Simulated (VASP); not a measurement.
Si2C, 12 atoms in the cell. The typed cell holds 12 atoms: a = 2.983 Å, b = 3.040 Å, c = 19.778 Å, α = 88.53°, β = 91.68°, γ = 119.17°. 

| Property | Result |
| --- | --- |
| Program | VASP 6.6.1 |
| Task | relaxation of cell and atoms |
| Functional | PBE |
| Potentials or basis | VASP PAW PBE potentials, release 64 (Si, C) |
| Cutoff | 600 eV |
| k mesh | 12 × 12 × 1 |
| Occupations | gaussian, width 0.2 eV |
| Spin | no spin polarisation |
| Dipole correction | no |
| Further INCAR settings | ALGO = Normal; EDIFF = 1e-07; IBRION = 2; EDIFFG = -0.025; NSW = 80; ISIF = 3 |

Potentials or basis: VASP PAW PBE potentials, release 64 (Si, C).

The run is started by

```bash
$ cat potpaw_PBE.64/Si/POTCAR potpaw_PBE.64/C/POTCAR > POTCAR
$ mpirun -np 1 vasp_std > vasp.out
```

Hardware: 1 thread of Intel(R) Xeon(R) 6975P-C (Granite Rapids) (shared host).

Task: How long does it take, and how much memory?

Result: It took 56 min on 1 thread of Intel(R) Xeon(R) 6975P-C (Granite Rapids), with other jobs on the host, peak memory 0.52 GiB. Counts: scf iterations 243, k points 74, ion steps 27.
